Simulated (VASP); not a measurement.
A run of VASP 6.6.1:

File POSCAR:

```
KF
1.0
    4.4850022171      0.0000000000      0.0000000000
   -2.2425011086      3.8841258561      0.0000000000
    0.0000000000      0.0000000000      5.2712956397
K F
2 2
Direct
    0.3333333333      0.6666666667     -0.0625000000
    0.6666666667      0.3333333333      0.4375000000
    0.3333333333      0.6666666667      0.4375000000
    0.6666666667      0.3333333333      0.9375000000
```

Contents of INCAR.step1:

```
PREC     = Accurate       # precision mode
ENCUT    = 520            # plane-wave cutoff, eV
EDIFF    = 1E-5           # SCF threshold, eV
ISMEAR   = 0              # smearing method
SIGMA    = 0.01           # smearing width, eV
LREAL    = F              # projectors in reciprocal space
LASPH    = T              # aspherical terms in the spheres
NELM     = 120            # most SCF steps
ALGO     = Normal         # electronic algorithm
ISIF     = 2              # what is computed and relaxed
LWAVE    = T              # write WAVECAR
LCHARG   = F              # write CHGCAR
GGA      = PE             # functional
NBANDS   = 24             # bands
GGA_COMPAT= F
```

The input INCAR.step2:

```
PREC     = Accurate       # precision mode
ENCUT    = 520            # plane-wave cutoff, eV
EDIFF    = 1E-6           # SCF threshold, eV
ISMEAR   = 0              # smearing method
SIGMA    = 0.01           # smearing width, eV
LREAL    = F              # projectors in reciprocal space
LASPH    = T              # aspherical terms in the spheres
NELM     = 120            # most SCF steps
ALGO     = Normal         # electronic algorithm
ISIF     = 2              # what is computed and relaxed
LWAVE    = F              # write WAVECAR
LCHARG   = F              # write CHGCAR
GGA      = PE             # functional
LHFCALC  = T              # exact exchange
AEXX     = 0.2            # exact-exchange fraction
HFSCREEN = 0.1            # screening, 1/A
PRECFOCK = Normal       
ISTART   = 1            
NBANDS   = 24             # bands
GGA_COMPAT= F
```

KPOINTS

```
regular mesh
0
Gamma
  6 6 2
```

Potentials or basis: VASP PAW PBE potentials, release 64 (K_sv, F).

Command:

```console
$ cat potpaw_PBE.64/K_sv/POTCAR potpaw_PBE.64/F/POTCAR > POTCAR
$ cp INCAR.step1 INCAR
$ mpirun -np 1 vasp_std > vasp.out
$ cp INCAR.step2 INCAR
$ mpirun -np 1 vasp_std > vasp.out
```

Hardware: 1 thread of Intel(R) Xeon(R) Platinum 8375C CPU @ 2.90GHz (Ice Lake), on a shared host.

Task: Estimate the wall time of this run.

Result: Wall time 110 min on 1 thread of Intel(R) Xeon(R) Platinum 8375C CPU @ 2.90GHz (Ice Lake), on a shared host, peak memory 0.35 GiB. Counts: k points 14.
